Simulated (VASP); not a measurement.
Input of a VASP 6.6.1 run:

File INCAR:

```
SYSTEM = Cr
PREC = Accurate
ENCUT = 520
EDIFF = 1E-6
ISMEAR = 0
SIGMA = 0.1
LREAL = .False.
LASPH = .True.
NELM = 60
ALGO = Fast
ISIF = 2
LWAVE = .False.
LCHARG = .False.
GGA = PS
NBANDS = 19
```

KPOINTS

```
regular mesh
0
Gamma
  8 8 8
  0 0 0
```

POSCAR

```
Cr
1.0
   -2.2179911036      2.2179911036      1.2064254753
    2.2179911036     -2.2179911036      1.2064254753
    2.2179911036      2.2179911036     -1.2064254753
Cr
2
Direct
    0.0000000000      0.0000000000      0.0000000000
    0.7500000000      0.2500000000      0.5000000000
```

Potentials or basis: VASP PAW PBE potentials, release 64 (Cr_pv).

Launch:

```sh
$ cat potpaw_PBE.64/Cr_pv/POTCAR > POTCAR
$ mpirun -np 1 vasp_std > vasp.out
```

(1) Estimate the pressure.

(2) What does it give for the band gap on the k mesh?

## Answers

(1) -0.3 GPa.

(2) zero (bands 12 and 13 overlap by 1.41 eV).

Caveat: the k points lie up to 0.37 Å⁻¹ apart, too coarse for converged energies and pressures of a metal; the PAW data sets were made with another functional, which shifts forces and pressure a little; the run has no spin polarisation.

The PBEsol single point behind this (2 atoms in its input) needed 27 s (wall time) on one MPI rank of Intel Xeon 6975P-C (Granite Rapids). The host was shared with other jobs, which can slow a run.
